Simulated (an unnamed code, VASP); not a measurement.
## GdO in VASP and in the unnamed code

```
Gd O
1.0
     0.00000    2.70000    2.70000
     2.70000    0.00000    2.70000
     2.70000    2.70000    0.00000
Gd O
1 1
Direct
  0.97975 0.00571 0.00281
  0.21345 0.25303 0.25489
```

Alike in both runs: task single point; functional PBE; k mesh 6 × 6 × 6; collinear spin.

|  | VASP | unnamed code |
| --- | --- | --- |
| version | VASP 6.6.1 | unnamed code |
| potentials or method | VASP PAW PBE potentials, release 64 (Gd, O), cutoff 520 eV | plane waves, PAW |
| occupations | fermi-dirac, width 0.1 eV | fermi-dirac |
| valence electrons in the cell | 24 | 24 |

```csv
,VASP,unnamed code,unnamed code less VASP
pressure (GPa),-0.2,-0.3,-0.07
"traceless stress, the component that is largest in VASP (GPa)",0.54,0.50,-0.042
rms of the force components (eV/Å),0.081,0.077,-0.0032
net moment per atom (μB),3.76,3.75,-0.012
size of the moment on the site where the two differ most (μB),6.84,6.77,-0.070
```

Site moments also hang on the region over which each program counts them. Atom by atom the forces differ by 0.003 eV/Å (rms over components). The unnamed code's warnings: given moment on shells, stress scf threshold loose.

Neither program's run includes spin-orbit coupling.
